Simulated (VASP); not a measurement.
A run of VASP 6.6.1:

File INCAR:

```
  PREC = Accurate
  ENCUT = 520
  EDIFF = 1E-6
  ISMEAR = -1
  SIGMA = 0.02
  LREAL = False
  LASPH = True
  NELM = 100
  ALGO = Fast
  ISIF = 2
  LWAVE = False
  LCHARG = False
  GGA = PE
  NBANDS = 19
```

The input KPOINTS:

```
regular mesh
0
Gamma
  10 10 10
```

Contents of POSCAR:

```
TiS2
1.0
    1.6674084561      0.9626787210      6.0285459994
   -1.6674084561      0.9626787210      6.0285459994
    0.0000000000     -1.9253574419      6.0285459994
Ti S
1 2
Direct
   -0.0002113406     -0.0002113406     -0.0002113406
    0.4161516683      0.4161516683      0.4161516683
    0.2507263389      0.2507263389      0.2507263389
```

Potentials or basis: VASP PAW PBE potentials, release 64 (Ti_sv, S).

The run is started by

```bash
$ cat potpaw_PBE.64/Ti_sv/POTCAR potpaw_PBE.64/S/POTCAR > POTCAR
$ mpirun -np 1 vasp_std > vasp.out
```

Hardware: 1 thread of AMD EPYC 9R14 (Zen 4), with other jobs on the host.

Problem. Estimate the wall time of this run.

Solution. Wall time 7.9 min on 1 thread of AMD EPYC 9R14 (Zen 4) (shared host), peak memory 0.37 GiB. Counts: scf iterations 23, k points 116.
